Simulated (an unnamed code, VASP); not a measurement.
**NiO in VASP and in the unnamed code**

INCAR

```
SYSTEM = NiO
PREC = Accurate ; ENCUT = 700
EDIFF = 1E-6 ; ISMEAR = 0
SIGMA = 0.05 ; LREAL = .False.
LASPH = .True. ; NELM = 200
ALGO = Normal ; ISIF = 2
LWAVE = .False. ; LCHARG = .True.
ISPIN = 2 ; MAGMOM = 1.85 -1.85 0 0
LORBIT = 11 ; LMAXMIX = 4
LDAU = .True. ; LDAUTYPE = 2
LDAUL = 2 -1 ; LDAUU = 6 0
LDAUJ = 0 0 ; LDAUPRINT = 1
GGA = PE ; LELF = .True.
LVHAR = .True. ; NBANDS = 36
GGA_COMPAT = .False.
```

KPOINTS

```
regular mesh
0
Gamma
  10 10 5
  0 0 0
```

POSCAR

```
NiO
1.0
    0.0000000000      2.1261674825      2.1261674825
    2.1261674825      0.0000000000      2.1261674825
    4.2493462858      4.2493462858      0.0029886792
Ni O
2 2
Direct
    0.0000000000      0.0000000000      0.0000000000
    0.0000000000      0.0000000000      0.5000000000
    0.5000000045      0.5000000045      0.2499999932
    0.4999999955      0.4999999955      0.7500000068
```

Input for the unnamed code:

```yaml
crystal:
  lattice:
    - [0.0, 2.1261674825, 2.1261674825]
    - [2.1261674825, 0.0, 2.1261674825]
    - [4.2493462858, 4.2493462858, 0.0029886792]
  atoms:
    - { symbol: Ni, position: [0.0, 0.0, 0.0], spin: 1.85 }
    - { symbol: O, position: [0.5000000045, 0.5000000045, 0.2499999932] }
    - { symbol: Ni, position: [0.0, 0.0, 0.5], spin: -1.85 }
    - { symbol: O, position: [0.4999999955, 0.4999999955, 0.7500000068] }
basis:
  ecutwfc: 420
  ecutrho_ratio: 4
kpoints:
  mp_grid: { grid: [10, 10, 5] }
hamiltonian:
  xc: pbe
  hubbard: { sites: [{ species: Ni, l: d, u_eff: 6.0 }] }
scf:
  occupations: { method: gaussian, width: 0.05 }
  lower_state_search: "off"
output:
  forces: true
  stress: true
  eigenvalues: true
  populations: true
  hubbard: { sites: [{ species: Ni, l: d }] }
  dos: { projected: true, de: 0.02 }
magnetization:
  spin_polarized: true
checkpoint:
  read: start.run
  write: ck
  compress: false
  write_wavefunctions: false
  write_every: 100000
```

Alike in both runs: task single point; functional PBE; k mesh 10 × 10 × 5; occupations gaussian, width 0.05 eV; collinear spin; Hubbard terms Ni d U = 6.0 eV.

```csv
,VASP,unnamed code
version,VASP 6.6.1,unnamed code
potentials or method,"VASP PAW PBE potentials, release 64 (Ni_sv_GW, O)","scalar-relativistic, plane waves, PAW"
plane-wave cutoff (eV),700,420
valence electrons in the cell,48,48
```

|  | VASP | unnamed code | unnamed code less VASP |
| --- | --- | --- | --- |
| gap on the k mesh at the Fermi level (eV) | 2.84 | 2.81 | -0.034 |
| least direct gap on the mesh (eV) | 3.47 | 3.53 | +0.064 |
| pressure (GPa) | -2.3 | -0.2 | +2.08 |
| net moment per atom (μB) | 0.00 | 0.00 | 0.000 |
| size of the moment on the site where the two differ most (μB) | 1.74 | 1.68 | -0.061 |

Site moments also hang on the region over which each program counts them. The programs project onto different local orbitals, so the same U acts differently, and such runs can settle in different states. The unnamed code's warnings: stability check not made.

Run times:

|  | VASP | unnamed code |
| --- | --- | --- |
| wall time | not given | 2.3 s |
| run on | 1 core | 4 threads |
| processor | AMD EPYC 7R43 (Zen 3) | Arm Neoverse V2 |
| launch command | `mpirun -np 1 vasp_std > vasp.out` | `dft run input.yaml --threads 4 --pin off --max-ram 7168MiB --backend cpu --events-out ev --progress --plain --runs-dir out` |

Each time is that of a single run on a host shared with other jobs, which can slow it. A time includes anything else that the run computed. The unnamed code was a development build.
